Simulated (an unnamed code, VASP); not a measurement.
# Ta2Ti in VASP and in the unnamed code

```
CELL_PARAMETERS angstrom
5.33275 0.00000 0.00000
0.00000 5.33275 0.00000
0.00000 0.00000 5.33275
ATOMIC_POSITIONS crystal
Ti 0.00000 0.00000 0.00000
Ti 0.50000 0.50000 0.50000
Ta 0.25000 0.25000 0.25000
Ta 0.25000 0.75000 0.75000
Ta 0.75000 0.75000 0.25000
Ta 0.75000 0.25000 0.75000
```

Alike in both runs: functional PBE; k mesh 4 × 4 × 4; occupations gaussian, width 0.1 eV; no spin polarisation.

The unnamed code relaxed the structure, and its values are those at the end. VASP's run is a single point on that final structure, the one shown.

```csv
,VASP,unnamed code
version,VASP 6.6.1,unnamed code
potentials or method,"VASP PAW PBE potentials, release 64 (Ti_sv, Ta_pv)","scalar-relativistic, plane waves, PAW"
plane-wave cutoff (eV),550,420
valence electrons in the cell,68,76
```

|  | VASP | unnamed code | unnamed code less VASP |
| --- | --- | --- | --- |
| gap on the k mesh at the Fermi level (eV) | none | none | - |
| pressure (GPa) | 0.2 | 0.0 | -0.20 |

A gap of «none» marks a metal or a gap that the smearing closes. VASP's potentials hold 68 valence electrons a cell and the unnamed code's 76, so a difference there can come from the potentials and not from the codes.

Spin-orbit coupling is off throughout.

Run times:

|  | VASP | unnamed code |
| --- | --- | --- |
| wall time | not given | 44 s |
| run on | 4 cores (one MPI rank each) | 1 thread |
| processor | Intel Xeon 6975P-C (Granite Rapids) | AMD EPYC 7R43 (Zen 3) |
| launch command | `mpirun -np 4 vasp_std > vasp.out` | `dft run input.yaml --threads 1 --pin off --max-ram 2560MiB --backend cpu --events-out ev --progress --plain --runs-dir out` |

Each time is that of a single run on a shared host, so it is rough. The unnamed code's time covers its whole relaxation, of 8 steps. The unnamed code was a development build. These times show the scale of the cost.
